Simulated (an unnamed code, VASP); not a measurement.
## Two plane-wave programs on AlAs

File INCAR:

```
ALGO = Normal
EDIFF = 1E-6
ENCUT = 500
GGA = CA
GGA_COMPAT = F
ISIF = 2
ISMEAR = -1
LASPH = T
LCHARG = F
LREAL = F
LWAVE = F
NBANDS = 11
NELM = 120
PREC = Accurate
SIGMA = 0.05
```

KPOINTS

```
k-points
0
Gamma
  8 8 8
```

The input POSCAR:

```
AlAs
1.0
    0.0000000000      2.8676463766      2.8676463766
    2.8676463766      0.0000000000      2.8676463766
    2.8676463766      2.8676463766      0.0000000000
As Al
1 1
Direct
    0.7500000000      0.7500000000      0.7500000000
    0.0000000000      0.0000000000      0.0000000000
```

The input input.yaml:

```yaml
crystal:
  lattice:
    - [0.0, 2.8676463766, 2.8676463766]
    - [2.8676463766, 0.0, 2.8676463766]
    - [2.8676463766, 2.8676463766, 0.0]
  atoms:
    - { symbol: As, position: [0.75, 0.75, 0.75] }
    - { symbol: Al, position: [0.0, 0.0, 0.0] }
hamiltonian:
  xc: lda
  pseudopotentials: { kind: paw }
kpoints:
  mp_grid: { grid: [8, 8, 8] }
scf:
  occupations: { method: fermi_dirac, width: 0.05 }
output:
  forces: true
  stress: true
  eigenvalues: true
  write_density: true
  write_potential: true
  elf: true
  volumetric_format: npy
```

Alike in both runs: task single point; functional LDA; k mesh 8 × 8 × 8; occupations fermi-dirac, width 0.05 eV; no spin polarisation.

|  | VASP | unnamed code |
| --- | --- | --- |
| version | VASP 6.6.1 | unnamed code |
| potentials or method | VASP PAW LDA potentials, release 64 (As, Al) | unnamed-code PAW |
| plane-wave cutoff (eV) | 500 | 420 |
| valence electrons in the cell | 8 | 18 |

VASP gave:

| Item | Value |
| --- | --- |
| gap on the k mesh at the Fermi level (eV) | 1.40 |
| least direct gap on the mesh (eV) | 1.58 |
| pressure (GPa) | -3.5 |

Question: Estimate the unnamed code's values.

Answer: gap on the k mesh at the Fermi level (eV): 1.41; least direct gap on the mesh (eV): 1.55; pressure (GPa): -3.8.

LDA's correlation is that of Perdew and Zunger in VASP and of Perdew and Wang (1992) in the unnamed code. VASP's potentials hold 8 valence electrons a cell and the unnamed code's 18, so a difference there can come from the potentials and not from the codes.

Time and hardware:

|  | VASP | unnamed code |
| --- | --- | --- |
| wall time | not given | 0.63 s |
| run on | 1 core | 2 threads |
| processor | AMD EPYC 7R13 | Intel Xeon Platinum 8581C (Emerald Rapids) |
| launch command | `mpirun -np 1 vasp_std > vasp.out` | `dft run input.yaml --threads 2 --pin off --max-ram 5120MiB --backend cpu --events-out ev --progress --plain --runs-dir out` |

Each run was timed once on a shared host, so it is rough. A time includes anything else that the run computed. The unnamed code was a development build. These times show the scale of the cost.
